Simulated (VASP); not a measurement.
Crystal: ScPt.

```
Sc Pt
1.0
     3.25088    0.03543    0.01918
     0.03543    3.23792   -0.00269
     0.01918   -0.00269    3.26373
Sc Pt
1 1
Direct
  0.51237 0.49115 0.57814
  0.02501 0.94914 0.99868
```

Base run:

| Quantity | Value |
| --- | --- |
| Program | VASP 6.6.1 |
| Functional | PBEsol |
| Potentials or basis | VASP PAW PBE potentials, release 64 (Sc_sv, Pt) |
| Cutoff | 520 eV |
| k mesh | 6 × 6 × 6 |
| Occupations | gaussian, width 0.1 eV |
| Spin | no spin polarisation |

Its results: pressure 5.2 GPa; largest force 1.451 eV/Å.

Task: The run is repeated on the same cell with these changes: k mesh from 6 × 6 × 6 to 2 × 2 × 2; further incar settings from ALGO = Normal; EDIFF = 1e-06; NBANDS = 18 to ALGO = Normal; EDIFF = 1e-07; NBANDS = 18. What comes out?

Result: Pressure 15.6 GPa; largest force 0.170 eV/Å.

Caveats: some runs use coarse meshes; the PAW data sets were made with another functional, which shifts forces and pressure a little.

Cost: of two timed runs behind this (PBEsol single point; inputs of 2 atoms), the shorter took 7 s of wall time and the longer 31 s, on one MPI rank of Intel Xeon Platinum 8259CL (Skylake/Cascade Lake). Launch command: `mpirun -np 1 vasp_std > vasp.out`. The hosts were shared with other jobs.
